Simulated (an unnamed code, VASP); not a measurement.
One calculation of BaTiO3, two programs

The input POSCAR:

```
BaTiO3
1.0
    2.8273666100      1.6323808700      2.3183934900
   -2.8273666100      1.6323808700      2.3183934900
    0.0000000000     -3.2647617400      2.3183934900
Ba Ti O
1 1 3
Direct
    0.0000000000      0.0000000000      0.0000000000
    0.4845000003      0.4845000003      0.4845000003
    0.5086000008      0.5086000008      0.0175000010
    0.0175000007      0.5086000000      0.5086000018
    0.5086000000      0.0175000007      0.5086000018
```

INCAR.step1

```
SYSTEM = BaTiO3
  PREC = Accurate
  ENCUT = 600
  ISMEAR = 0
  SIGMA = 0.01
  LREAL = .False.
  LASPH = .True.
  NELM = 80
  GGA = PE
  ALGO = Normal
  EDIFF = 1E-4
  LWAVE = .True.
  LCHARG = .False.
```

File INCAR.step2:

```
SYSTEM = BaTiO3
  PREC = Accurate
  ENCUT = 600
  EDIFF = 1E-6
  ISMEAR = 0
  SIGMA = 0.01
  LREAL = .False.
  LASPH = .True.
  NELM = 80
  ALGO = Normal
  ISIF = 3
  LWAVE = .False.
  LCHARG = .False.
  METAGGA = R2SCAN
  LMIXTAU = .True.
  IBRION = 2
  NSW = 50
  EDIFFG = -0.01
  ISTART = 1
```

File KPOINTS:

```
Automatic mesh
0
Gamma
  6 6 6
  0 0 0
```

Input for the unnamed code:

```yaml
crystal:
  lattice:
    - [2.82736661, 1.63238087, 2.31839349]
    - [-2.82736661, 1.63238087, 2.31839349]
    - [0.0, -3.26476174, 2.31839349]
  atoms:
    - { symbol: Ba, position: [0.0, 0.0, 0.0] }
    - { symbol: Ti, position: [0.48450000032853213, 0.48450000032853213, 0.48450000032853213] }
    - { symbol: O, position: [0.5086000007953776, 0.5086000007953776, 0.017500000952816338] }
    - { symbol: O, position: [0.01750000074752136, 0.5085999999796691, 0.5086000018163812] }
    - { symbol: O, position: [0.5085999999796691, 0.01750000074752136, 0.5086000018163812] }
basis:
  ecutwfc: 500.0
kpoints:
  mp_grid:
    grid: [6, 6, 6]
hamiltonian:
  xc: r2scan
  pseudopotentials:
    kind: paw
scf:
  occupations:
    method: fixed
relax:
  max_steps: 30
  cell: {}
```

Alike in both runs: task relaxation of cell and atoms; functional r2SCAN; k mesh 6 × 6 × 6; no spin polarisation.

|  | VASP | unnamed code |
| --- | --- | --- |
| version | VASP 6.6.1 | unnamed code |
| potentials or method | VASP PAW PBE potentials, release 64 (Ba_sv, Ti_sv, O), cutoff 600 eV | plane waves, PAW |
| occupations | gaussian, width 0.01 eV | fixed |
| valence electrons in the cell | 40 | 40 |

```tsv
	VASP	unnamed code	unnamed code less VASP
relaxed volume (Å³/atom)	13.14	13.03	-0.113
relaxed length of the cell vector where the two differ most in proportion (Å)	4.035	4.024	-0.0116
```

VASP's potentials were made for PBE, not for r2SCAN.

Spin-orbit coupling is off throughout.
